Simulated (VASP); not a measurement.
# Al36N36F (a cell with a defect) in VASP: a series of runs, part 2 of 2

VASP 6.6.1.

### 3 Single point, r2SCAN, collinear spin

The input, POSCAR:

```
Al36N36F
1.0
    9.3892708692      0.0000000866      0.0000000000
   -4.6946355096      8.1313470524      0.0000000000
    0.0000000000      0.0000000000     10.0348065929
Al N F
36 36 1
Direct
    0.2226199037      0.1115003568      0.2496950567
    0.1117665659      0.2222124182      0.4989874660
    0.2222970680      0.1116703571      0.7514845520
    0.1112832394      0.2227858383      1.0000969608
    0.2195553660      0.4432647329      0.2491346606
    0.1116816309      0.5566169117      0.4988925059
    0.2209080522      0.4439012264      0.7483007946
    0.1110416587      0.5554167133      0.9999183894
    0.2226171717      0.7781362180      0.2496447446
    0.1160370771      0.8917051154      0.5018006567
    0.2223169138      0.7777124257      0.7513726708
    0.1108806677      0.8891100556      1.0006583552
    0.5559251725      0.1116122172      0.2496669326
    0.4425407489      0.2181849124      0.5015750445
    0.5562458933      0.1116346109      0.7514004576
    0.4450027807      0.2232447899      1.0007544484
    0.5575848304      0.4488623926      0.2485100856
    0.4439454965      0.5557030834      0.5011320645
    0.5551983966      0.4437115195      0.7484297663
    0.4423849187      0.5547791369      0.9950488261
    0.5573192173      0.7758091743      0.2486276384
    0.4426787848      0.8915872798      0.5016755486
    0.5552306297      0.7784726149      0.7483305765
    0.4450216117      0.8889934182      1.0006238921
    0.8906769928      0.1141801363      0.2492928908
    0.7774565806      0.2220533551      0.4989597877
    0.8898343080      0.1124158725      0.7483071412
    0.7784221682      0.2225960725      1.0000408229
    0.8903203307      0.4431936389      0.2490413760
    0.7784989831      0.5555920552      0.5013116826
    0.8896811731      0.4438918240      0.7483297331
    0.7788194987      0.5548645641      0.9951348973
    0.8856296909      0.7759538876      0.2487926231
    0.7784696942      0.8896886603      0.5012059113
    0.8904089892      0.7784729806      0.7483079037
    0.7786744014      0.8905200151      0.9948208836
    0.2226712175      0.1115683542      0.4403387671
    0.1115219227      0.2223724909      0.1903526890
    0.2222579709      0.1118649795      0.9414509722
    0.1117983612      0.2218774804      0.6892488293
    0.2220824463      0.4448623091      0.4402258061
    0.1114917514      0.5556268058      0.1903423340
    0.2196884027      0.4435961909      0.9375277086
    0.1117987127      0.5563786520      0.6893674647
    0.2227559181      0.7787681717      0.4404336265
    0.1109307921      0.8885778167      0.1910242302
    0.2222842756      0.7780199579      0.9415376359
    0.1137464407      0.8900351260      0.6922947656
    0.5554247451      0.1116662094      0.4404182571
    0.4455693017      0.2236373373      0.1909912287
    0.5559270849      0.1119003512      0.9415588682
    0.4439761993      0.2205662465      0.6920389671
    0.5516708321      0.4372412895      0.4481301586
    0.4319477990      0.5494880072      0.1819610749
    0.5553466461      0.4446267546      0.9385495483
    0.4440698423      0.5553091418      0.6915447103
    0.5518408370      0.7824383141      0.4480279034
    0.4456962937      0.8888414469      0.1910355433
    0.5552744188      0.7784794634      0.9384558409
    0.4441318026      0.8900481859      0.6922636444
    0.8890964350      0.1116157809      0.4402239380
    0.7784701362      0.2222762469      0.1903351578
    0.8901008157      0.1137106077      0.9379487044
    0.7776339200      0.2218497000      0.6894272801
    0.8890390772      0.4447415496      0.4401720708
    0.7846092541      0.5497076401      0.1821791566
    0.8900543604      0.4437491725      0.9378092028
    0.7785649380      0.5552005824      0.6917287612
    0.8974779143      0.7823931796      0.4483313987
    0.7852686649      0.9016294553      0.1819563765
    0.8895905165      0.7784638692      0.9384885320
    0.7786267120      0.8894502276      0.6916680564
    0.6670449300      0.6672905244      0.3111757808
```

The input, INCAR.step1:

```
ALGO = Normal
EDIFF = 1E-4
ENCUT = 520
GGA = PE
ISMEAR = -1
ISPIN = 2
LASPH = T
LCHARG = F
LREAL = Auto
LWAVE = T
MAGMOM = 0 0 0 0 0 0 0 0 0 0 0 0 0 0 0 0 0 0 0 0 0 0 0 0 0 0 0 0 0 0 0 0 0 0 0 0 0 0.01 0 0 0 0.01 0.02 0.01 0.01 0.01 0.01 0.02 0 0 0.01 0.02 0.08 0.07 0.01 0.02 0.07 0.01 0.01 0.02 0 0.01 0.03 0.01 0.01 0.07 0.03 0.02 0.07 0.1 0.01 0.02 0.08
NBANDS = 194
NCORE = 4
NELM = 150
NUPDOWN = 1.0
PREC = Accurate
SIGMA = 0.01
```

The input, INCAR.step2:

```
ALGO = Normal
EDIFF = 1E-7
ENCUT = 520
ISIF = 2
ISMEAR = -1
ISPIN = 2
ISTART = 1
LASPH = T
LCHARG = F
LMIXTAU = T
LORBIT = 11
LREAL = Auto
LWAVE = F
MAGMOM = 0 0 0 0 0 0 0 0 0 0 0 0 0 0 0 0 0 0 0 0 0 0 0 0 0 0 0 0 0 0 0 0 0 0 0 0 0 0.01 0 0 0 0.01 0.02 0.01 0.01 0.01 0.01 0.02 0 0 0.01 0.02 0.08 0.07 0.01 0.02 0.07 0.01 0.01 0.02 0 0.01 0.03 0.01 0.01 0.07 0.03 0.02 0.07 0.1 0.01 0.02 0.08
METAGGA = R2SCAN
NBANDS = 194
NCORE = 4
NELM = 150
NUPDOWN = 1.0
PREC = Accurate
SIGMA = 0.01
```

The input, KPOINTS:

```
Automatic mesh
0
Gamma
  1 1 1
  0.25 0.25 0.25
```

Potentials or basis: VASP PAW PBE potentials, release 64 (Al, N, F).

On the command line:

```
$ cat potpaw_PBE.64/Al/POTCAR potpaw_PBE.64/N/POTCAR potpaw_PBE.64/F/POTCAR > POTCAR
$ cp INCAR.step1 INCAR
$ mpirun -np 4 vasp_std > vasp.out
$ cp INCAR.step2 INCAR
$ mpirun -np 4 vasp_std > vasp.out
```

Wall time 60 min (4 MPI ranks of Intel Xeon Platinum 8259CL at 2.50GHz (Skylake/Cascade Lake), shared host); peak memory 0.61 GiB.

Results (log left out):

```yaml
Free_energy: -694.7031 eV
Pressure: -2.8 GPa
Largest_force: 0.221 eV/Å
Net_moment: 1.00 μB per cell
Site_moments: Al -0.00, +0.00 (each value once); N +0.00, +0.01, +0.02, +0.07, +0.06, +0.03, +0.08 (each value once); F +0.07 μB
Valence_electrons_inside_the_program's_atomic_spheres: Al 0.80, 0.81, 0.82, 0.83, 0.75 (each value once); N 3.89, 3.88, 3.86, 3.87 (each value once); F 6.28
```

Forces in eV/Å, atoms in the order of the input:
```
Al   0.032 -0.022  0.000
Al  -0.026  0.017 -0.006
Al   0.046 -0.020 -0.002
Al  -0.043  0.006 -0.011
Al   0.026  0.005 -0.019
Al  -0.025  0.021  0.016
Al   0.033  0.005 -0.004
Al  -0.024  0.033  0.010
Al   0.045 -0.020  0.011
Al  -0.011 -0.013  0.006
Al   0.053 -0.019  0.030
Al  -0.003 -0.011  0.010
Al   0.039 -0.021  0.009
Al  -0.025  0.045  0.008
Al   0.026 -0.014  0.016
Al  -0.019  0.018 -0.011
Al   0.024  0.175  0.058
Al  -0.038  0.005  0.042
Al   0.033 -0.010  0.016
Al  -0.019  0.025  0.010
Al   0.191 -0.068  0.063
Al  -0.020  0.012  0.018
Al   0.029 -0.005  0.024
Al  -0.036  0.020  0.010
Al   0.030 -0.021 -0.026
Al  -0.039  0.032  0.013
Al   0.011 -0.013  0.024
Al  -0.035  0.030 -0.010
Al   0.052  0.012 -0.005
Al  -0.003  0.009  0.029
Al   0.038 -0.001  0.023
Al  -0.015  0.028  0.003
Al  -0.112 -0.075  0.074
Al  -0.022  0.034  0.038
Al   0.027 -0.013  0.032
Al  -0.010  0.038  0.010
N    0.047 -0.028  0.011
N   -0.051  0.031 -0.003
N    0.036 -0.020  0.002
N   -0.043  0.027  0.010
N    0.044 -0.027 -0.021
N   -0.055 -0.010 -0.013
N    0.054 -0.017  0.019
N   -0.038  0.005 -0.018
N    0.024 -0.008  0.004
N   -0.059  0.044 -0.022
N    0.022 -0.024 -0.019
N   -0.070  0.035 -0.022
N    0.033 -0.044 -0.001
N   -0.046  0.003 -0.004
N    0.046 -0.029 -0.021
N   -0.038  0.024  0.001
N    0.047  0.001  0.001
N   -0.001  0.001  0.017
N    0.036 -0.037 -0.009
N   -0.040  0.016 -0.015
N    0.059 -0.045  0.004
N   -0.054  0.003 -0.023
N    0.047 -0.038 -0.003
N   -0.052  0.016 -0.030
N    0.043 -0.023 -0.012
N   -0.044  0.034 -0.006
N    0.040 -0.037 -0.017
N   -0.036  0.024 -0.014
N    0.028 -0.021 -0.015
N   -0.042 -0.010 -0.007
N    0.027 -0.037 -0.002
N   -0.056  0.023 -0.034
N   -0.021 -0.048 -0.023
N   -0.088  0.000  0.030
N    0.033 -0.035 -0.015
N   -0.051  0.026 -0.024
F    0.007  0.002 -0.221
```

Stress tensor (GPa, compression positive):
```
-2.94 -0.18  0.03
-0.18 -3.20  0.06
 0.03  0.06 -2.17
```

Caveat: the k points lie up to 0.39 Å⁻¹ apart; the PAW data sets were made with another functional, which shifts forces and pressure a little; the total moment is fixed, so each spin has its own Fermi level and the state may be an excited one.
